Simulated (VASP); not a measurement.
# TiO2 (Fm-3m) in VASP: relaxation of cell and atoms with r2SCAN

Aim: the relaxation of cell and atoms of TiO2 with r2SCAN.

All numbers are computed with VASP 6.6.1; they aren't measurements. Logs are shortened: lines on timing, memory, paths and dates and some standing lists are left out, and cuts for length are marked.

### Step 1. The cell of the first run

Symmetry: Fm-3m, No. 225, cubic system. The conventional cell has a = 4.929 Å, b = 4.929 Å, c = 4.929 Å, α = 90.00°, β = 90.00°, γ = 90.00°. Ti (site symmetry m-3m) has 8 O at 2.13 Å within 2.8 Å. Within 2.8 Å of O (site symmetry -43m) lie 4 Ti at 2.13 Å and 6 O at 2.46 Å.

### Step 2. Relaxation of cell and atoms, r2SCAN

File POSCAR:

```
TiO2
1.0
    0.0000000000      2.4643256159      2.4643256159
    2.4643256159      0.0000000000      2.4643256159
    2.4643256159      2.4643256159      0.0000000000
Ti O
1 2
Direct
    0.0000000000      0.0000000000      0.0000000000
    0.2500000000      0.2500000000      0.2500000000
    0.7500000000      0.7500000000      0.7500000000
```

File INCAR.step1:

```
  ALGO = Normal
  EDIFF = 1E-5
  EDIFFG = -0.005
  ENCUT = 660
  GGA = PE
  GGA_COMPAT = False
  IBRION = 2
  ISIF = 3
  ISMEAR = 0
  LASPH = True
  LCHARG = False
  LREAL = False
  LWAVE = True
  NELM = 120
  NELMIN = 4
  NSW = 100
  PREC = Accurate
  SIGMA = 0.1
```

File INCAR.step2:

```
  ALGO = Normal
  EDIFF = 1E-7
  EDIFFG = -0.05
  ENCUT = 660
  GGA_COMPAT = False
  IBRION = 2
  ISIF = 3
  ISMEAR = 0
  ISTART = 1
  LASPH = True
  LCHARG = False
  LMIXTAU = True
  LREAL = False
  LWAVE = False
  METAGGA = R2SCAN
  NELM = 120
  NELMIN = 4
  NSW = 80
  PREC = Accurate
  SIGMA = 0.1
```

File KPOINTS:

```
k-points
0
Gamma
  8 8 8
```

Potentials or basis: VASP PAW PBE potentials, release 64 (Ti_sv, O).

The run is started by

```
$ cat potpaw_PBE.64/Ti_sv/POTCAR potpaw_PBE.64/O/POTCAR > POTCAR
$ cp INCAR.step1 INCAR
$ mpirun -np 1 vasp_std > vasp.out
$ cp INCAR.step2 INCAR
$ mpirun -np 1 vasp_std > vasp.out
```

OUTCAR:

```text
EDIFF = 1E-7
   EDIFFG = -0.05
   ENCUT = 660
   IBRION = 2
   ISIF = 3
   ISMEAR = 0
   ISTART = 1
   LASPH = True
   LREAL = False
   METAGGA = R2SCAN
   NELM = 120
   NELMIN = 4
   NSW = 80
   PREC = Accurate

 ion  position               nearest neighbor table
   1  0.000  0.000  0.000-   3 2.13   3 2.13   3 2.13   2 2.13   3 2.13   2 2.13   2 2.13   2 2.13

   2  0.250  0.250  0.250-   1 2.13   1 2.13   1 2.13   1 2.13
   3  0.750  0.750  0.750-   1 2.13   1 2.13   1 2.13   1 2.13

  LATTYP: Found a face centered cubic cell.
 ALAT       =     4.9286512318

  Lattice vectors:

 A1 = (   0.0000000000,   2.4643256159,   2.4643256159)
 A2 = (   2.4643256159,   0.0000000000,   2.4643256159)
 A3 = (   2.4643256159,   2.4643256159,   0.0000000000)

Analysis of symmetry for initial positions (statically):
=====================================================================
 Subroutine PRICEL returns:
 Original cell was already a primitive cell.

 Routine SETGRP: Setting up the symmetry group for a
 face centered cubic supercell.

 Subroutine GETGRP returns: Found 48 space group operations
 (whereof 48 operations were pure point group operations)
 out of a pool of 48 trial point group operations.

The static configuration has the point symmetry O_h .

Analysis of symmetry for dynamics (positions and initial velocities):
=====================================================================
 Subroutine PRICEL returns:
 Original cell was already a primitive cell.

 Routine SETGRP: Setting up the symmetry group for a
 face centered cubic supercell.

 Subroutine GETGRP returns: Found 48 space group operations
 (whereof 48 operations were pure point group operations)
 out of a pool of 48 trial point group operations.

The dynamic configuration has the point symmetry O_h .

 Subroutine INISYM returns: Found 48 space group operations
 (whereof 48 operations are pure point group operations),
 and found     1 'primitive' translations

----------------------------------------------------------------------------------------

                                     Primitive cell

  volume of cell :      29.9312

  direct lattice vectors                    reciprocal lattice vectors
     0.000000000  2.464325616  2.464325616    -0.202895265  0.202895265  0.202895265
     2.464325616  0.000000000  2.464325616     0.202895265 -0.202895265  0.202895265
     2.464325616  2.464325616  0.000000000     0.202895265  0.202895265 -0.202895265

  length of vectors
     3.485082708  3.485082708  3.485082708     0.351424908  0.351424908  0.351424908

  position of ions in fractional coordinates (direct lattice)
     0.000000000  0.000000000  0.000000000
     0.250000000  0.250000000  0.250000000
     0.750000000  0.750000000  0.750000000

  ion indices of the primitive-cell ions
   primitive index   ion index
                 1           1
                 2           2
                 3           3

----------------------------------------------------------------------------------------

 KPOINTS: k-points

Automatic generation of k-mesh.
 Grid dimensions read from file:
 generate k-points for:    8    8    8

 Generating k-lattice:

  Cartesian coordinates                     Fractional coordinates (reciprocal lattice)
    -0.025361908  0.025361908  0.025361908     0.125000000  0.000000000  0.000000000
     0.025361908 -0.025361908  0.025361908     0.000000000  0.125000000  0.000000000
     0.025361908  0.025361908 -0.025361908     0.000000000  0.000000000  0.125000000

  Length of vectors
     0.043928114  0.043928114  0.043928114

  Shift w.r.t. Gamma in fractional coordinates (k-lattice)
     0.000000000  0.000000000  0.000000000

 Subroutine IBZKPT returns following result:
 ===========================================

 Found     29 irreducible k-points:

 Following reciprocal coordinates:
            Coordinates               Weight
  0.000000  0.000000  0.000000      1.000000
  0.125000  0.000000  0.000000      8.000000
  0.250000  0.000000  0.000000      8.000000
  0.375000  0.000000  0.000000      8.000000
  0.500000  0.000000  0.000000      4.000000
  0.125000  0.125000  0.000000      6.000000
[... 16 lines left out ...]
  0.500000  0.250000  0.125000     48.000000
 -0.375000  0.250000  0.125000     24.000000
 [... further k-points ...]
   k-points           NKPTS =     29   k-points in BZ     NKDIM =     29   number of bands    NBANDS=     16
   number of dos      NEDOS =    301   number of ions     NIONS =      3
   total plane-waves  NPLWV =  27000
   dimension x,y,z NGX =    30 NGY =   30 NGZ =   30
   dimension x,y,z NGXF=    60 NGYF=   60 NGZF=   60
   ions per type =               1   2
   NGX,Y,Z   is equivalent  to a cutoff of  14.31, 14.31, 14.31 a.u.
   NGXF,Y,Z  is equivalent  to a cutoff of  28.62, 28.62, 28.62 a.u.
 SYSTEM =  unknown system
   PREC   = accura    normal or accurate (medium, high low for compatibility)
   ISTART =      1    job   : 0-new  1-cont  2-samecut
   ICHARG =      0    charge: 1-file 2-atom 10-const
   ISPIN  =      1    spin polarized calculation?
   LNONCOLLINEAR =      F non collinear calculations
   LSORBIT =      F    spin-orbit coupling
   LASPH  =      T    aspherical Exc in radial PAW
   ENCUT  =  660.0 eV  48.51 Ry    6.96 a.u.   7.30  7.30  7.30*2*pi/ulx,y,z
   NELM   =    120;   NELMIN=  4; NELMDL=  0     # of ELM steps
   EDIFF  = 0.1E-06   stopping-criterion for ELM
   LREAL  =      F    real-space projection
   EDIFFG = -.5E-01   stopping-criterion for IOM
   NSW    =     80    number of steps for IOM
   IBRION =      2    ionic relax: 0-MD 1-quasi-New 2-CG
   NFREE  =      1    steps in history (QN), initial steepest desc. (CG)
   ISIF   =      3    stress and relaxation
   ISYM   =      2    0-nonsym 1-usesym 2-fastsym
   POTIM  = 0.5000    time-step for ionic-motion
   TEBEG  =    0.0;   TEEND  =   0.0 temperature during run
   PSTRESS=    0.0 pullay stress
   NELECT =      24.0000    total number of electrons
   NUPDOWN=      -1.0000    fix difference up-down
   EMIN   =  10.00;   EMAX   =-10.00  energy-range for DOS
   EFERMI =   0.00;   METHOD = LEGACY
   ISMEAR =     0;   SIGMA  =   0.10  broadening in eV -4-tet -1-fermi 0-gaus
   EFERMI_NEDOS =   21; number of points for ismear=-14 and -15
   IALGO  =     38    algorithm
   IMIX   =      4    mixing-type and parameters
     AMIX     =   0.40;   BMIX     =  1.00
     AMIX_MAG =   1.60;   BMIX_MAG =  1.00
  volume/ion in A,a.u.               =       9.98        67.33
  Fermi-wavevector in a.u.,A,eV,Ry     =   1.520911  2.874105 31.472595  2.313170
  Thomas-Fermi vector in A             =   2.629698
   LORBIT       =      0    0 simple, 1 ext, 2 COOP (PROOUT), +10 PAW based schemes
   METAGGA = R2SCAN    functional components
   LHFCALC =     F    Hartree Fock is set to
   AEXX    =    0.0000 exact exchange contribution
   IVDW    =     0    specifies the selected vdW correction
   LEPSILON=     F    determine dielectric tensor
   LRPA    =     F    only Hartree local field effects (RPA)
 conjugate gradient relaxation of ions
 non-spin polarized calculation
 Gauss-broadening in eV      SIGMA  =   0.10
  energy-cutoff  :      660.00
  volume of cell :       29.93
 maximum number of plane-waves:      1174
 NGX is ok and might be reduce to    30

--------------------------------------- Ionic step        1  -------------------------------------------

 number of electron      24.0000003 magnetization

 Free energy of the ion-electron system (eV)
  ---------------------------------------------------
  ext. energy  EPLUGINS =         0.00000000
  ---------------------------------------------------
  free energy    TOTEN  =       -33.98209300 eV

  energy without entropy =      -33.98209300  energy(sigma->0) =      -33.98209300

------------------------ aborting loop because EDIFF is reached ----------------------------------------

  FORCE on cell =-STRESS in cart. coord.  units (eV):
  Direction    XX          YY          ZZ          XY          YZ          ZX
  --------------------------------------------------------------------------------------
  -------------------------------------------------------------------------------------
  Total       -3.4520642     -3.4520642     -3.4520642     -0.0000000      0.0000000     -0.0000000
  in kB     -184.7843469   -184.7843469   -184.7843469     -0.0000000      0.0000000     -0.0000000
  external PRESSURE =    -184.7843469 kB  Pullay stress =       0.0000000 kB

 VOLUME and BASIS-vectors are now :
 -----------------------------------------------------------------------------
  energy-cutoff  :      660.00
  volume of cell :       29.93
      direct lattice vectors                 reciprocal lattice vectors
     0.000000000  2.464325616  2.464325616    -0.202895265  0.202895265  0.202895265
     2.464325616  0.000000000  2.464325616     0.202895265 -0.202895265  0.202895265
     2.464325616  2.464325616  0.000000000     0.202895265  0.202895265 -0.202895265
[... 38 lines left out ...]
 POSITION                                       TOTAL-FORCE (eV/Angst)
 -----------------------------------------------------------------------------------
      4.65505      2.32753      2.32753        -0.000000      0.000000     -0.000000
      1.16376      1.16376      1.16376        -0.000000     -0.000000      0.000000
      3.49129      3.49129      3.49129         0.000000     -0.000000     -0.000000
 -----------------------------------------------------------------------------------
    total drift:                                0.000000     -0.000000      0.000000

  FREE ENERGIE OF THE ION-ELECTRON SYSTEM (eV)
  ---------------------------------------------------
  free  energy   TOTEN  =       -33.9030160804 eV

  energy  without entropy=      -33.9030160804  energy(sigma->0) =      -33.90301608

--------------------------------------- Ionic step        3  -------------------------------------------

 number of electron      23.9999998 magnetization

 Free energy of the ion-electron system (eV)
  ---------------------------------------------------
  ext. energy  EPLUGINS =         0.00000000
  ---------------------------------------------------
  free energy    TOTEN  =       -34.12232330 eV

  energy without entropy =      -34.12232330  energy(sigma->0) =      -34.12232330

 E-fermi :   7.5845     XC(G=0): -13.0200

 val. band max:        7.0415070622   @ k =   0.5000   0.5000   0.0000
 cond. band min:       8.5805093064   @ k =   0.0000   0.0000   0.0000
 fundamental gap:      1.5390022442
 Fermi energy:         7.5845234619

 k-point     1 :       0.0000    0.0000    0.0000
  band No.  band energies     occupation
      1     -52.9748      2.00000
      2     -28.0087      2.00000
      3     -28.0087      2.00000
      4     -28.0087      2.00000
      5     -13.6709      2.00000
      6      -9.8929      2.00000
[... 8 lines left out ...]
     15      12.7152      0.00000
     16      12.7152      0.00000
[... 419 lines left out ...]
 k-point    24 :      -0.3750    0.2500    0.1250
  band No.  band energies     occupation
      1     -52.9481      2.00000
      2     -28.2289      2.00000
      3     -28.1107      2.00000
      4     -28.0553      2.00000
      5     -11.8572      2.00000
      6     -11.4971      2.00000
[... 8 lines left out ...]
     15      10.3597      0.00000
     16      11.5587      0.00000

 [... further k-points ...]
[... 5 lines left out ...]
  --------------------------------------------------------------------------------------
  -------------------------------------------------------------------------------------
  Total       -0.0767766     -0.0767766     -0.0767766     -0.0000000     -0.0000000     -0.0000000
  in kB       -4.4398119     -4.4398119     -4.4398119     -0.0000000     -0.0000000     -0.0000000
  external PRESSURE =      -4.4398119 kB  Pullay stress =       0.0000000 kB

 VOLUME and BASIS-vectors are now :
 -----------------------------------------------------------------------------
  energy-cutoff  :      660.00
  volume of cell :       27.71
      direct lattice vectors                 reciprocal lattice vectors
    -0.000000000  2.401679076  2.401679076    -0.208187682  0.208187682  0.208187682
     2.401679076  0.000000000  2.401679076     0.208187682 -0.208187682  0.208187682
     2.401679076  2.401679076 -0.000000000     0.208187682  0.208187682 -0.208187682

 POSITION                                       TOTAL-FORCE (eV/Angst)
 -----------------------------------------------------------------------------------
     -0.00000      0.00000      0.00000        -0.000000     -0.000000     -0.000000
      1.20084      1.20084      1.20084         0.000000      0.000000      0.000000
      3.60252      3.60252      3.60252        -0.000000     -0.000000     -0.000000
 -----------------------------------------------------------------------------------
    total drift:                                0.000000     -0.000000     -0.000000

  FREE ENERGIE OF THE ION-ELECTRON SYSTEM (eV)
  ---------------------------------------------------
  free  energy   TOTEN  =       -34.1223233008 eV

  energy  without entropy=      -34.1223233008  energy(sigma->0) =      -34.12232330

 reached required accuracy - stopping structural energy minimisation
```

Run time: 9.6 min. Hardware: 1 thread of Oxide Virtual Turin-like, shared host; peak memory 0.16 GiB.

Results:

* Free energy: -34.1223 eV
* Relaxed volume: 9.24 Å³/atom
* Relaxed cell: a = 3.396 Å, b = 3.396 Å, c = 3.396 Å, α = 60.00°, β = 60.00°, γ = 60.00°
* Space group after relaxing (to 0.1 Å): Fm-3m (No. 225)
* Energy gained by relaxing: 46.7 meV/atom
* Ionic steps: 3
* Pressure after relaxing: -0.4 GPa
* Band gap on the k mesh: 1.54 eV (least direct gap 2.23 eV)

The path:
```csv
step,energy change (eV),largest force (eV/Å),pressure (GPa),volume (Å³)
1,0.0000,0.0000,-18.48,29.93
2,0.0791,0.0000,31.17,25.22
3,-0.1402,0.0000,-0.44,27.71
```

Final structure:
```
CELL_PARAMETERS angstrom
0.00000 2.40168 2.40168
2.40168 0.00000 2.40168
2.40168 2.40168 0.00000
ATOMIC_POSITIONS crystal
Ti 0.00000 0.00000 0.00000
O 0.25000 0.25000 0.25000
O 0.75000 0.75000 0.75000
```

Caveat: the PAW data sets were made with another functional, which shifts forces and pressure a little. A k mesh can miss the band edges.
